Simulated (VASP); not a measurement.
# TiAl (Pm) in VASP: further runs, part 2 of 2

VASP 6.6.1.

### 3 Single point, PBEsol (atom 1 (Ti) moved by (-0.200, -0.100) A along x and y)

INCAR reads:

```
SYSTEM = TiAl
  ALGO = Fast
  EDIFF = 1E-6
  ENCUT = 520
  GGA = PS
  ISIF = 2
  ISMEAR = 0
  LASPH = .TRUE.
  LCHARG = .TRUE.
  LELF = .TRUE.
  LREAL = .FALSE.
  LVHAR = .TRUE.
  LWAVE = .FALSE.
  NBANDS = 14
  NELM = 60
  PREC = Accurate
  SIGMA = 0.15
```

KPOINTS reads:

```
k-points
0
G
  18 18 10
  0 0 0
```

POSCAR reads:

```
TiAl
1.0
    2.8672622327      0.0000000000      0.0000000000
   -1.4336311163      2.4831219328      0.0000000000
    0.0000000000      0.0000000000      4.6780830000
Ti Al
1 1
Direct
   -0.0898888926     -0.0402718846      0.0000000000
    0.3333333333      0.6666666667      0.5000000000
```

Potentials or basis: VASP PAW PBE potentials, release 64 (Ti_sv, Al).

Launch:

```bash
$ cat potpaw_PBE.64/Ti_sv/POTCAR potpaw_PBE.64/Al/POTCAR > POTCAR
$ mpirun -np 1 vasp_std > vasp.out
```

OUTCAR:

```text
SYSTEM = TiAl
   EDIFF = 1E-6
   ENCUT = 520
   GGA = PS
   ISIF = 2
   ISMEAR = 0
   LASPH = .TRUE.
   LREAL = .FALSE.
   NELM = 60
   PREC = Accurate

 ion  position               nearest neighbor table
   1  0.910  0.960  0.000-   2 2.74   2 2.74   2 2.93   2 2.93   2 2.94   2 2.94
   2  0.333  0.667  0.500-   1 2.74   1 2.74   1 2.93   1 2.93   1 2.94   1 2.94

  LATTYP: Found a hexagonal cell.
 ALAT       =     2.8672622327
 C/A-ratio  =     1.6315504549

  Lattice vectors:

 A1 = (   2.8672622327,   0.0000000000,   0.0000000000)
 A2 = (  -1.4336311163,   2.4831219328,   0.0000000000)
 A3 = (   0.0000000000,   0.0000000000,   4.6780830000)

Analysis of symmetry for initial positions (statically):
=====================================================================
 Subroutine PRICEL returns:
 Original cell was already a primitive cell.

 Routine SETGRP: Setting up the symmetry group for a
 hexagonal supercell.

 Subroutine GETGRP returns: Found  2 space group operations
 (whereof  2 operations were pure point group operations)
 out of a pool of 24 trial point group operations.

The static configuration has the point symmetry C_1h.

Analysis of symmetry for dynamics (positions and initial velocities):
=====================================================================
 Subroutine PRICEL returns:
 Original cell was already a primitive cell.

 Routine SETGRP: Setting up the symmetry group for a
 hexagonal supercell.

 Subroutine GETGRP returns: Found  2 space group operations
 (whereof  2 operations were pure point group operations)
 out of a pool of 24 trial point group operations.

The dynamic configuration has the point symmetry C_1h.

 Subroutine INISYM returns: Found  2 space group operations
 (whereof  2 operations are pure point group operations),
 and found     1 'primitive' translations

----------------------------------------------------------------------------------------

                                     Primitive cell

  volume of cell :      33.3068

[... 120 lines left out ...]
 RMM-DIIS sequential band-by-band and
 Gauss-broadening in eV      SIGMA  =   0.15
  energy-cutoff  :      520.00
  volume of cell :       33.31
 maximum number of plane-waves:       917
 NGX is ok and might be reduce to    24

 number of electron      15.0000000 magnetization

 Free energy of the ion-electron system (eV)
  ---------------------------------------------------
  ext. energy  EPLUGINS =         0.00000000
  ---------------------------------------------------
  free energy    TOTEN  =       -12.88242267 eV

  energy without entropy =      -12.85477053  energy(sigma->0) =      -12.86859660

 E-fermi :   7.7702     XC(G=0): -11.0309

 val. band max:        7.7696728132   @ k =   0.2778   0.3333   0.5000
 cond. band min:       7.7701722611   @ k =   0.3333   0.3333   0.3000
 fundamental gap:      0.0004994479
 Fermi energy:         7.7701543736

 k-point     1 :       0.0000    0.0000    0.0000
  band No.  band energies     occupation
      1     -48.5144      2.00000
      2     -24.9378      2.00000
      3     -24.5216      2.00000
      4     -24.5054      2.00000
      5      -1.1464      2.00000
      6       5.4721      2.00000
      7       5.9525      2.00000
      8       9.0436      0.00000
      9       9.0626      0.00000
     10      10.4952      0.00000
     11      10.5716      0.00000
     12      11.6389      0.00000
     13      20.6814      0.00000
     14      20.7010      0.00000
[... 377 lines left out ...]
      1     -48.4206      2.00000
      2     -25.0818      2.00000
      3     -24.8455      2.00000
      4     -24.6399      2.00000
      5       3.3512      2.00000
      6       5.6564      2.00000
      7       6.2940      2.00000
      8       6.8785      2.00000
      9       9.8683      0.00000
     10      11.6216      0.00000
     11      11.7043      0.00000
     12      11.7541      0.00000
     13      12.9525      0.00000
     14      15.7863      0.00000

 [... further k-points ...]

------------------------ aborting loop because EDIFF is reached ----------------------------------------

  FORCE on cell =-STRESS in cart. coord.  units (eV):
  Direction    XX          YY          ZZ          XY          YZ          ZX
  --------------------------------------------------------------------------------------
  -------------------------------------------------------------------------------------
  Total       -0.2816798     -0.8004519     -0.4663022      0.5366722      0.0000000      0.0000000
  in kB      -13.5497988    -38.5045853    -22.4307961     25.8158422      0.0000000      0.0000000
  external PRESSURE =     -24.8283934 kB  Pullay stress =       0.0000000 kB

 VOLUME and BASIS-vectors are now :
 -----------------------------------------------------------------------------
  energy-cutoff  :      520.00
  volume of cell :       33.31
      direct lattice vectors                 reciprocal lattice vectors
     2.867262233  0.000000000  0.000000000     0.348764751  0.201359423  0.000000000
    -1.433631116  2.483121933  0.000000000     0.000000000  0.402718846  0.000000000
     0.000000000  0.000000000  4.678083000     0.000000000  0.000000000  0.213762774

 POSITION                                       TOTAL-FORCE (eV/Angst)
 -----------------------------------------------------------------------------------
      1.23363      2.38312      0.00000         0.472525      0.259893      0.000000
     -0.00000      1.65541      2.33904        -0.472525     -0.259893      0.000000
 -----------------------------------------------------------------------------------
    total drift:                               -0.000100     -0.000050     -0.000000

  FREE ENERGIE OF THE ION-ELECTRON SYSTEM (eV)
  ---------------------------------------------------
  free  energy   TOTEN  =       -12.8824226735 eV

  energy  without entropy=      -12.8547705279  energy(sigma->0) =      -12.86859660
```

stdout:

```text
POSCAR found type information on POSCAR TiAl
 POSCAR found :  2 types and       2 ions
 scaLAPACK will be used
 -----------------------------------------------------------------------------
|                                                                             |
|                                                                             |
[... 27 lines left out ...]
WARNING in EDDRMM: call to ZHEGV failed, returncode =   8  4      7
WARNING in EDDRMM: call to ZHEGV failed, returncode =   6  3      6
WARNING in EDDRMM: call to ZHEGV failed, returncode =   6  3     12
WARNING in EDDRMM: call to ZHEGV failed, returncode =   8  4     14
WARNING in EDDRMM: call to ZHEGV failed, returncode =   8  4      2
WARNING in EDDRMM: call to ZHEGV failed, returncode =   6  3     14
WARNING in EDDRMM: call to ZHEGV failed, returncode =   8  4      6
WARNING in EDDRMM: call to ZHEGV failed, returncode =   8  4      2
```

Wall time 25 min (1 thread of Intel Xeon 8259CL, shared host); peak memory 0.57 GiB.

Results:

* Free energy: -12.8824 eV
* Pressure: -2.5 GPa
* Largest force: 0.539 eV/Å
* Band gap on the k mesh: zero (an odd number of electrons rules out a gap without spin polarisation)

Forces on the atoms (eV/Å):
```
Ti   0.473  0.260  0.000
Al  -0.473 -0.260  0.000
```

Stress tensor (GPa, compression positive):
```
-1.35  2.58  0.00
 2.58 -3.85  0.00
 0.00  0.00 -2.24
```

Caveat: the cell differs from its parent crystal (atom 1 (Ti) moved by (-0.200, -0.100) A along x and y); the PAW data sets were made with another functional, which shifts forces and pressure a little.

### 4 Single point, PBEsol (atom 1 (Ti) moved by (-0.200, +0.100) A along x and y)

INCAR reads:

```
SYSTEM = TiAl
PREC = Accurate
ENCUT = 520
EDIFF = 1E-7
ISMEAR = 0
SIGMA = 0.15
LREAL = .False.
LASPH = .True.
NELM = 100
ALGO = Fast
ISIF = 2
LWAVE = .False.
LCHARG = .True.
GGA = PS
LELF = .True.
LVHAR = .True.
NBANDS = 14
```

KPOINTS reads:

```
Automatic mesh
0
Gamma
  18 18 10
  0 0 0
```

POSCAR, as its differences from that of step 3:

```diff
@@ -8,3 +8,3 @@
 Direct
-   -0.0898888926     -0.0402718846      0.0000000000
+   -0.0496170080      0.0402718846      0.0000000000
     0.3333333333      0.6666666667      0.5000000000
```

Launch:

```bash
$ cat potpaw_PBE.64/Ti_sv/POTCAR potpaw_PBE.64/Al/POTCAR > POTCAR
$ mpirun -np 1 vasp_std > vasp.out
```

It took 29 min on 1 thread of Intel Xeon 8259CL, shared host; peak memory 0.57 GiB.

It converged, with:

```
Free energy            : -12.8998 eV
Pressure               : -2.5 GPa
Largest force          : 0.310 eV/Å
Band gap on the k mesh : zero (an odd number of electrons rules out a gap without spin polarisation)
```

Forces in eV/Å, atoms in the order of the input:
```
Ti   0.287 -0.120  0.000
Al  -0.287  0.120  0.000
```

Stress tensor (GPa, compression positive):
```
-3.94  2.92  0.00
 2.92 -0.94  0.00
 0.00  0.00 -2.71
```

Levels at points of the mesh, in eV from the Fermi level:
| k point | band 4 | band 5 | band 6 | band 7 | band 8 | band 9 | band 10 | band 11 | band 12 | band 13 |
| --- | --- | --- | --- | --- | --- | --- | --- | --- | --- | --- |
| (0.00, 0.00, 0.00) | -32.28 | -8.92 | -2.30 | -1.82 | 1.27 | 1.30 | 2.71 | 2.81 | 3.88 | 12.85 |
| (0.50, 0.00, 0.00) | -32.42 | -3.69 | -2.78 | -1.60 | -1.00 | 2.12 | 3.96 | 4.02 | 4.32 | 5.36 |
| (0.00, 0.50, 0.00) | -32.42 | -3.69 | -2.78 | -1.59 | -1.00 | 2.11 | 3.96 | 4.03 | 4.29 | 5.35 |
| (0.50, 0.50, 0.00) | -32.41 | -3.71 | -2.85 | -1.37 | -0.96 | 2.06 | 3.80 | 3.96 | 4.20 | 5.32 |
| (0.00, 0.00, 0.50) | -32.28 | -8.02 | -5.27 | -0.45 | 1.29 | 1.31 | 2.65 | 2.73 | 6.78 | 10.98 |
| (0.50, 0.00, 0.50) | -32.42 | -3.65 | -2.44 | -1.75 | 0.45 | 0.92 | 1.92 | 2.99 | 3.97 | 6.61 |
| (0.00, 0.50, 0.50) | -32.42 | -3.65 | -2.43 | -1.76 | 0.47 | 0.92 | 1.91 | 2.99 | 3.97 | 6.60 |
| (0.50, 0.50, 0.50) | -32.41 | -3.62 | -2.29 | -1.94 | 0.66 | 0.98 | 1.86 | 2.78 | 3.97 | 6.44 |

Caveat: the cell differs from its parent crystal (atom 1 (Ti) moved by (-0.200, +0.100) A along x and y); the PAW data sets were made with another functional, which shifts forces and pressure a little.

### 5 Overview

| cell | further INCAR settings | gap on the mesh (eV) | pressure (GPa) | largest force (eV/Å) |
| --- | --- | --- | --- | --- |
| as given, atomic positions A | ALGO = Fast; EDIFF = 1e-06; NBANDS = 14 | none | -2.3 | 0.42 |
| as given, atomic positions B | ALGO = Fast; EDIFF = 1e-06; NBANDS = 14 | none | -2.5 | 0.54 |
| as given, atomic positions C | ALGO = Fast; EDIFF = 1e-07; NBANDS = 14 | none | -2.5 | 0.31 |

Alike in all rows: task single point; level PBEsol; potentials or basis VASP PAW PBE potentials, release 64 (Ti_sv, Al); no spin polarisation; k mesh 18 × 18 × 10; cutoff (eV) 520; smearing gaussian 0.15 eV.

Caveats: the PAW data sets were made with another functional, which shifts forces and pressure a little; the stress differs along the axes, from -5 to 0 GPa (at least some runs).

Total energies depend on the potentials used, so only differences within one code and one set of settings carry meaning.
